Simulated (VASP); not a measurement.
Set up this calculation in VASP 6.6.1, as the native input.

- Task: single point
- Functional: LDA
- Potentials or basis: VASP PAW LDA potentials, release 64 (Zn, Ga_d)
- Cutoff: 500 eV
- k mesh: 6 × 6 × 6
- Occupations: fermi-dirac, width 0.1 eV
- Spin: no spin polarisation
- Dipole correction: no
- Further INCAR settings: ALGO = Normal; EDIFF = 1e-06; NBANDS = 34

The structure of ZnGa3 lies in POSCAR:

```
ZnGa3
1.0
    0.0000000000      3.2126349176      3.2126349176
    3.2126349176      0.0000000000      3.2126349176
    3.2126349176      3.2126349176      0.0000000000
Zn Ga
1 3
Direct
    0.0000000000      0.0000000000      0.0000000000
    0.5000000000      0.5000000000      0.5000000000
    0.2500000000      0.2500000000      0.2500000000
    0.7500000000      0.7500000000      0.7500000000
```

One way to write it, as run:

INCAR

```
  PREC = Accurate
  ENCUT = 500
  EDIFF = 1E-6
  ISMEAR = -1
  SIGMA = 0.1
  LREAL = False
  LASPH = True
  NELM = 120
  ALGO = Normal
  ISIF = 2
  LWAVE = False
  LCHARG = True
  LELF = True
  LVHAR = True
  NBANDS = 34
  GGA_COMPAT = False
```

KPOINTS

```
Automatic mesh
0
Gamma
  6 6 6
```

Potentials or basis: VASP PAW LDA potentials, release 64 (Zn, Ga_d).

Run with:

```bash
$ cat potpaw_LDA.64/Zn/POTCAR potpaw_LDA.64/Ga_d/POTCAR > POTCAR
$ mpirun -np 1 vasp_std > vasp.out
```

It gave:

```json
{
  "Pressure": "0.2 GPa",
  "Band gap on the k mesh": "zero (an odd number of electrons rules out a gap without spin polarisation)"
}
```

Run time: 28 s on 1 thread of Intel(R) Xeon(R) Platinum 8375C CPU @ 2.90GHz (Ice Lake) (shared host), peak memory 0.18 GiB.
